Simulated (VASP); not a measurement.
# SnO (P4/nmm) in VASP: further runs

Aim: see how the results for SnO move with the level of theory and the settings. Levels: PBE, revPBE+D3(BJ). Tasks: single point.

Everything below comes from runs of VASP 6.6.1. Logs are shortened: lines on timing, memory, paths and dates and some standing lists are left out, and cuts for length are marked.

## (1) The cell of the first run

The structure is tetragonal, space group P4/nmm (No. 129). The conventional cell has a = 3.814 Å, b = 3.814 Å, c = 4.887 Å, α = 90.00°, β = 90.00°, γ = 90.00°. Sn (site symmetry 4mm) has 4 O at 2.23 Å within 2.9 Å. O (site symmetry -4m2) has 4 Sn at 2.23 Å and 4 O at 2.70 Å within 2.9 Å.

## (2) Single point, PBE

The input, INCAR:

```
PREC     = Accurate       # precision mode
ENCUT    = 600            # plane-wave cutoff, eV
EDIFF    = 1E-6           # SCF threshold, eV
ISMEAR   = 0              # smearing method
SIGMA    = 0.01           # smearing width, eV
LREAL    = False          # projectors in reciprocal space
LASPH    = True           # aspherical terms in the spheres
NELM     = 120            # most SCF steps
ALGO     = Normal         # electronic algorithm
ISIF     = 2              # what is computed and relaxed
LWAVE    = False          # write WAVECAR
LCHARG   = True           # write CHGCAR
GGA      = PE             # functional
LELF     = True           # ELF
LVHAR    = True         
NBANDS   = 28             # bands
GGA_COMPAT= False
```

The input, KPOINTS:

```
regular mesh
0
Gamma
  4 4 4
```

The input, POSCAR:

```
SnO
1.0
    3.8136952200      0.0000000000      0.0000000000
    0.0000000000      3.8136952200      0.0000000000
    0.0000000000      0.0000000000      4.8869133000
Sn O
2 2
Direct
    0.5000000000      0.0000000000      0.7646261400
    0.0000000000      0.5000000000      0.2353738600
    0.0000000000      0.0000000000      0.0000000000
    0.5000000000      0.5000000000      0.0000000000
```

Potentials or basis: VASP PAW PBE potentials, release 64 (Sn_d, O).

The run is started by

```console
> cat potpaw_PBE.64/Sn_d/POTCAR potpaw_PBE.64/O/POTCAR > POTCAR
> mpirun -np 1 vasp_std > vasp.out
```

OUTCAR:

```text
PREC = Accurate
   ENCUT = 600
   EDIFF = 1E-6
   ISMEAR = 0
   LREAL = False
   LASPH = True
   NELM = 120
   ISIF = 2
   GGA = PE

 ion  position               nearest neighbor table
   1  0.500  0.000  0.765-   3 2.23   4 2.23   4 2.23   3 2.23   2 3.54   2 3.54   2 3.54   2 3.54
                             2 3.74   2 3.74   2 3.74   2 3.74
   2  0.000  0.500  0.235-   3 2.23   4 2.23   3 2.23   4 2.23   1 3.54   1 3.54   1 3.54   1 3.54
                             1 3.74   1 3.74   1 3.74   1 3.74
   3  0.000  0.000  0.000-   1 2.23   2 2.23   2 2.23   1 2.23
   4  0.500  0.500  0.000-   1 2.23   2 2.23   1 2.23   2 2.23

  LATTYP: Found a simple tetragonal cell.
 ALAT       =     3.8136952200
 C/A-ratio  =     1.2814116016

  Lattice vectors:

 A1 = (   3.8136952200,   0.0000000000,   0.0000000000)
 A2 = (   0.0000000000,   3.8136952200,   0.0000000000)
 A3 = (   0.0000000000,   0.0000000000,   4.8869133000)

Analysis of symmetry for initial positions (statically):
=====================================================================
 Subroutine PRICEL returns:
 Original cell was already a primitive cell.

 Routine SETGRP: Setting up the symmetry group for a
 simple tetragonal supercell.

 Subroutine GETGRP returns: Found 16 space group operations
 (whereof  8 operations were pure point group operations)
 out of a pool of 16 trial point group operations.

The static configuration has the point symmetry D_2d.
 The point group associated with its full space group is D_4h.

Analysis of symmetry for dynamics (positions and initial velocities):
=====================================================================
 Subroutine PRICEL returns:
 Original cell was already a primitive cell.

 Routine SETGRP: Setting up the symmetry group for a
 simple tetragonal supercell.

 Subroutine GETGRP returns: Found 16 space group operations
 (whereof  8 operations were pure point group operations)
 out of a pool of 16 trial point group operations.

The dynamic configuration has the point symmetry D_2d.
 The point group associated with its full space group is D_4h.

 Subroutine INISYM returns: Found 16 space group operations
 (whereof  8 operations are pure point group operations),
 and found     1 'primitive' translations

----------------------------------------------------------------------------------------

                                     Primitive cell

  volume of cell :      71.0766

  direct lattice vectors                    reciprocal lattice vectors
     3.813695220  0.000000000  0.000000000     0.262212878  0.000000000  0.000000000
     0.000000000  3.813695220  0.000000000     0.000000000  0.262212878  0.000000000
     0.000000000  0.000000000  4.886913300     0.000000000  0.000000000  0.204628144

  length of vectors
     3.813695220  3.813695220  4.886913300     0.262212878  0.262212878  0.204628144

  position of ions in fractional coordinates (direct lattice)
     0.500000000  0.000000000  0.764626140
     0.000000000  0.500000000  0.235373860
     0.000000000  0.000000000  0.000000000
     0.500000000  0.500000000  0.000000000

  ion indices of the primitive-cell ions
   primitive index   ion index
                 1           1
                 2           2
                 3           3
                 4           4

----------------------------------------------------------------------------------------

 KPOINTS: regular mesh

Automatic generation of k-mesh.
 Grid dimensions read from file:
 generate k-points for:    4    4    4

 Generating k-lattice:

  Cartesian coordinates                     Fractional coordinates (reciprocal lattice)
     0.065553220  0.000000000  0.000000000     0.250000000  0.000000000  0.000000000
     0.000000000  0.065553220  0.000000000     0.000000000  0.250000000  0.000000000
     0.000000000  0.000000000  0.051157036     0.000000000  0.000000000  0.250000000

  Length of vectors
     0.065553220  0.065553220  0.051157036

  Shift w.r.t. Gamma in fractional coordinates (k-lattice)
     0.000000000  0.000000000  0.000000000

 Subroutine IBZKPT returns following result:
 ===========================================

 Found     18 irreducible k-points:

 Following reciprocal coordinates:
            Coordinates               Weight
  0.000000  0.000000  0.000000      1.000000
  0.250000  0.000000  0.000000      4.000000
  0.500000  0.000000  0.000000      2.000000
  0.250000  0.250000  0.000000      4.000000
  0.500000  0.250000  0.000000      4.000000
  0.500000  0.500000  0.000000      1.000000
[... 10 lines left out ...]
  0.500000  0.250000  0.500000      4.000000
  0.500000  0.500000  0.500000      1.000000
   k-points           NKPTS =     18   k-points in BZ     NKDIM =     18   number of bands    NBANDS=     28
   number of dos      NEDOS =    301   number of ions     NIONS =      4
   total plane-waves  NPLWV =  36000
   dimension x,y,z NGX =    30 NGY =   30 NGZ =   40
   dimension x,y,z NGXF=    60 NGYF=   60 NGZF=   80
   ions per type =               2   2
   NGX,Y,Z   is equivalent  to a cutoff of  13.08, 13.08, 13.61 a.u.
   NGXF,Y,Z  is equivalent  to a cutoff of  26.16, 26.16, 27.21 a.u.
 SYSTEM =  unknown system
   PREC   = accura    normal or accurate (medium, high low for compatibility)
   ISTART =      0    job   : 0-new  1-cont  2-samecut
   ICHARG =      2    charge: 1-file 2-atom 10-const
   ISPIN  =      1    spin polarized calculation?
   LNONCOLLINEAR =      F non collinear calculations
   LSORBIT =      F    spin-orbit coupling
   LASPH  =      T    aspherical Exc in radial PAW
   ENCUT  =  600.0 eV  44.10 Ry    6.64 a.u.   7.62  7.62  9.76*2*pi/ulx,y,z
   NELM   =    120;   NELMIN=  2; NELMDL= -5     # of ELM steps
   EDIFF  = 0.1E-05   stopping-criterion for ELM
   LREAL  =      F    real-space projection
   EDIFFG = 0.1E-04   stopping-criterion for IOM
   NSW    =      0    number of steps for IOM
   IBRION =     -1    ionic relax: 0-MD 1-quasi-New 2-CG
   NFREE  =      0    steps in history (QN), initial steepest desc. (CG)
   ISIF   =      2    stress and relaxation
   ISYM   =      2    0-nonsym 1-usesym 2-fastsym
   POTIM  = 0.5000    time-step for ionic-motion
   TEBEG  =    0.0;   TEEND  =   0.0 temperature during run
   PSTRESS=    0.0 pullay stress
   NELECT =      40.0000    total number of electrons
   NUPDOWN=      -1.0000    fix difference up-down
   EMIN   =  10.00;   EMAX   =-10.00  energy-range for DOS
   EFERMI =   0.00;   METHOD = LEGACY
   ISMEAR =     0;   SIGMA  =   0.01  broadening in eV -4-tet -1-fermi 0-gaus
   EFERMI_NEDOS =   21; number of points for ismear=-14 and -15
   IALGO  =     38    algorithm
   IMIX   =      4    mixing-type and parameters
     AMIX     =   0.40;   BMIX     =  1.00
     AMIX_MAG =   1.60;   BMIX_MAG =  1.00
  volume/ion in A,a.u.               =      17.77       119.91
  Fermi-wavevector in a.u.,A,eV,Ry     =   1.351614  2.554180 24.855939  1.826860
  Thomas-Fermi vector in A             =   2.479021
   LORBIT       =      0    0 simple, 1 ext, 2 COOP (PROOUT), +10 PAW based schemes
   GGA     = PE    functional components
   LHFCALC =     F    Hartree Fock is set to
   AEXX    =    0.0000 exact exchange contribution
   IVDW    =     0    specifies the selected vdW correction
   LEPSILON=     F    determine dielectric tensor
   LRPA    =     F    only Hartree local field effects (RPA)
 non-spin polarized calculation
 Gauss-broadening in eV      SIGMA  =   0.01
  energy-cutoff  :      600.00
  volume of cell :       71.08
 maximum number of plane-waves:      2384
   NGX = 15   NGY = 15   NGZ = 19

 number of electron      40.0000019 magnetization

 Free energy of the ion-electron system (eV)
  ---------------------------------------------------
  ext. energy  EPLUGINS =         0.00000000
  ---------------------------------------------------
  free energy    TOTEN  =       -22.68056102 eV

  energy without entropy =      -22.68056102  energy(sigma->0) =      -22.68056102

 E-fermi :   7.0589     XC(G=0): -10.1706

 val. band max:        7.0077393091   @ k =   0.0000   0.0000   0.0000
 cond. band min:       7.1685532567   @ k =   0.5000   0.5000   0.0000
 fundamental gap:      0.1608139476
 Fermi energy:         7.0588671567

 k-point     1 :       0.0000    0.0000    0.0000
  band No.  band energies     occupation
      1     -14.9930      2.00000
      2     -14.5572      2.00000
      3     -14.5566      2.00000
      4     -14.5566      2.00000
      5     -14.5147      2.00000
      6     -14.5043      2.00000
[... 20 lines left out ...]
     27      13.7953      0.00000
     28      14.2275      0.00000

 k-point     2 :       0.2500    0.0000    0.0000
  band No.  band energies     occupation
      1     -14.9607      2.00000
      2     -14.6517      2.00000
      3     -14.5446      2.00000
      4     -14.5444      2.00000
      5     -14.5236      2.00000
      6     -14.5199      2.00000
[... 20 lines left out ...]
     27      14.2976      0.00000
     28      17.3918      0.00000

 k-point     3 :       0.5000    0.0000    0.0000
  band No.  band energies     occupation
      1     -14.8608      2.00000
      2     -14.8608      2.00000
      3     -14.5275      2.00000
      4     -14.5275      2.00000
      5     -14.5201      2.00000
      6     -14.5201      2.00000
[... 20 lines left out ...]
     27      15.5482      0.00000
     28      15.5482      0.00000

 k-point     4 :       0.2500    0.2500    0.0000
  band No.  band energies     occupation
      1     -14.9477      2.00000
      2     -14.7549      2.00000
      3     -14.5511      2.00000
      4     -14.5265      2.00000
      5     -14.5201      2.00000
      6     -14.5192      2.00000
[... 392 lines left out ...]
     27      16.8334      0.00000
     28      17.3462      0.00000

 k-point    17 :       0.5000    0.2500    0.5000
  band No.  band energies     occupation
      1     -14.8877      2.00000
      2     -14.8877      2.00000
      3     -14.5380      2.00000
      4     -14.5380      2.00000
      5     -14.5069      2.00000
      6     -14.5069      2.00000
[... 20 lines left out ...]
     27      17.0046      0.00000
     28      17.0046      0.00000

 k-point    18 :       0.5000    0.5000    0.5000
  band No.  band energies     occupation
      1     -14.9080      2.00000
      2     -14.9080      2.00000
      3     -14.5247      2.00000
      4     -14.5247      2.00000
      5     -14.4944      2.00000
      6     -14.4944      2.00000
[... 20 lines left out ...]
     27      17.0034      0.00000
     28      17.0034      0.00000

------------------------ aborting loop because EDIFF is reached ----------------------------------------

  FORCE on cell =-STRESS in cart. coord.  units (eV):
  Direction    XX          YY          ZZ          XY          YZ          ZX
  --------------------------------------------------------------------------------------
  -------------------------------------------------------------------------------------
  Total        1.8374649      1.8374649      1.4308593      0.0000000      0.0000000      0.0000000
  in kB       41.4193275     41.4193275     32.2538011      0.0000000      0.0000000      0.0000000
  external PRESSURE =      38.3641520 kB  Pullay stress =       0.0000000 kB

 VOLUME and BASIS-vectors are now :
 -----------------------------------------------------------------------------
  energy-cutoff  :      600.00
  volume of cell :       71.08
      direct lattice vectors                 reciprocal lattice vectors
     3.813695220  0.000000000  0.000000000     0.262212878  0.000000000  0.000000000
     0.000000000  3.813695220  0.000000000     0.000000000  0.262212878  0.000000000
     0.000000000  0.000000000  4.886913300     0.000000000  0.000000000  0.204628144

 POSITION                                       TOTAL-FORCE (eV/Angst)
 -----------------------------------------------------------------------------------
      1.90685      0.00000      3.73666        -0.000000      0.000000     -0.453958
      0.00000      1.90685      1.15025        -0.000000      0.000000      0.453958
      0.00000      0.00000      0.00000        -0.000000     -0.000000      0.000000
      1.90685      1.90685      0.00000         0.000000      0.000000      0.000000
 -----------------------------------------------------------------------------------
    total drift:                                0.000000      0.000000      0.000000

  FREE ENERGIE OF THE ION-ELECTRON SYSTEM (eV)
  ---------------------------------------------------
  free  energy   TOTEN  =       -22.6805610162 eV

  energy  without entropy=      -22.6805610162  energy(sigma->0) =      -22.68056102
```

Wall time 58 s (1 thread of Intel Xeon 8481C, shared host); peak memory 0.19 GiB.

Results:

| Item | Value |
| --- | --- |
| Free energy | -22.6806 eV |
| Pressure | 3.8 GPa |
| Largest force | 0.454 eV/Å |
| Band gap on the k mesh | 0.16 eV (least direct gap 2.03 eV) |

Forces on the atoms (eV/Å):
```
Sn   0.000  0.000 -0.454
Sn   0.000  0.000  0.454
O    0.000  0.000  0.000
O    0.000  0.000  0.000
```

Levels at points of the mesh, in eV from the valence-band top:
```tsv
k point	band 18	band 19	band 20	band 21	band 22	band 23
(0.00, 0.00, 0.00)	-3.18	-3.18	0.00	2.05	4.27	4.74
(0.50, 0.00, 0.00)	-4.84	-2.66	-2.66	3.14	3.14	5.92
(0.50, 0.50, 0.00)	-2.52	-1.87	-1.87	0.16	0.16	4.47
(0.00, 0.00, 0.50)	-3.19	-3.19	-2.21	1.68	3.04	3.04
(0.50, 0.00, 0.50)	-4.80	-1.73	-1.73	2.54	2.54	5.47
(0.50, 0.50, 0.50)	-2.62	-2.52	-2.52	2.38	2.38	3.96
```

Caveat: the cell stands under pressure; semilocal functionals underestimate gaps, and a narrow one can read as zero; spin-orbit coupling is left out, which moves the levels of the heavy elements. A k mesh can miss the band edges.

(Continued in part 2 of 2.)
